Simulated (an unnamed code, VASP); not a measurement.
**HgS: VASP beside the unnamed code**

```xyz
2
Lattice="0.0000 2.9652 2.9652 2.9652 0.0000 2.9652 2.9652 2.9652 0.0000" Properties=species:S:1:pos:R:3 pbc="T T T"
Hg    0.0000    0.0000    0.0000
S     1.4826    1.4826    1.4826
```

Alike in both runs: task single point; functional HSE06; k mesh 6 × 6 × 6; occupations fermi-dirac, width 0.02 eV; no spin polarisation.

|  | VASP | unnamed code |
| --- | --- | --- |
| version | VASP 6.6.1 | unnamed code |
| potentials or method | VASP PAW PBE potentials, release 64 (Hg, S) | plane waves, PAW |
| plane-wave cutoff (eV) | 400 | 420 |
| valence electrons in the cell | 18 | 26 |

|  | VASP | unnamed code | unnamed code less VASP |
| --- | --- | --- | --- |
| pressure (GPa) | 0.0 | -0.2 | -0.21 |

VASP's potentials hold 18 valence electrons a cell and the unnamed code's 26, so a difference there can come from the potentials and not from the codes. The unnamed code's warnings: stress exchange threshold loose, stress scf threshold loose.

Spin-orbit coupling is off throughout.

How long it took:

|  | VASP | unnamed code |
| --- | --- | --- |
| wall time | not given | 33 s |
| run on | 1 core | 4 threads |
| processor | AMD EPYC 7571 | Arm Neoverse V1 |
| launch command | `mpirun -np 1 vasp_std > vasp.out` | `dft run input.yaml --threads 4 --pin off --max-ram 7372MiB --backend cpu --events-out ev --progress --plain --runs-dir out` |

Each time is that of a single run on a host shared with other jobs, which can slow it. A time includes anything else that the run computed. The unnamed code was a development build. These times show the scale of the cost.
